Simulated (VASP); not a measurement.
Ge4BC3: single point with PBE

Crystal: Ge4BC3.

```xyz
8
Lattice="4.4335 0.0000 0.0000 0.0000 4.4335 0.0000 0.0000 0.0000 4.4335" Properties=species:S:1:pos:R:3 pbc="T T T"
Ge    0.0000    2.2168    2.2168
Ge    2.2168    0.0000    2.2168
Ge    2.2168    2.2168    0.0000
Ge    0.0000    0.0000    0.0000
B     2.2168    2.2168    2.2168
C     2.2168    0.0000    0.0000
C     0.0000    2.2168    0.0000
C     0.0000    0.0000    2.2168
```

The cell was generated, and may not be a known phase.

```json
{
 "Program": "VASP 6.6.1",
 "Task": "single point",
 "Functional": "PBE",
 "Potentials or basis": "VASP PAW PBE potentials, release 64 (Ge_d, B, C)",
 "Cutoff": "600 eV",
 "k mesh": "3 × 3 × 3",
 "Occupations": "gaussian, width 0.2 eV",
 "Spin": "no spin polarisation",
 "Dipole correction": "no",
 "Further INCAR settings": "ALGO = Normal; EDIFF = 1e-06; NBANDS = 46"
}
```

```
Pressure               : 0.0 GPa
Band gap on the k mesh : zero (an odd number of electrons rules out a gap without spin polarisation)
```

Levels at points of the mesh, in eV from the Fermi level:
| k point | band 33 | band 34 | band 35 | band 36 | band 37 | band 38 | band 39 | band 40 |
| --- | --- | --- | --- | --- | --- | --- | --- | --- |
| (0.00, 0.00, 0.00) | -3.44 | -3.44 | -3.44 | -2.34 | -0.11 | -0.11 | -0.11 | 4.01 |

Run time: 26 s on 1 thread of Intel Xeon 8481C, on a shared host, peak memory 0.21 GiB.

Caveat: the k points lie up to 0.47 Å⁻¹ apart, too coarse for converged energies and pressures of a metal; an odd number of electrons without spin polarisation forces a metal; a magnetic or distorted state may lie lower.
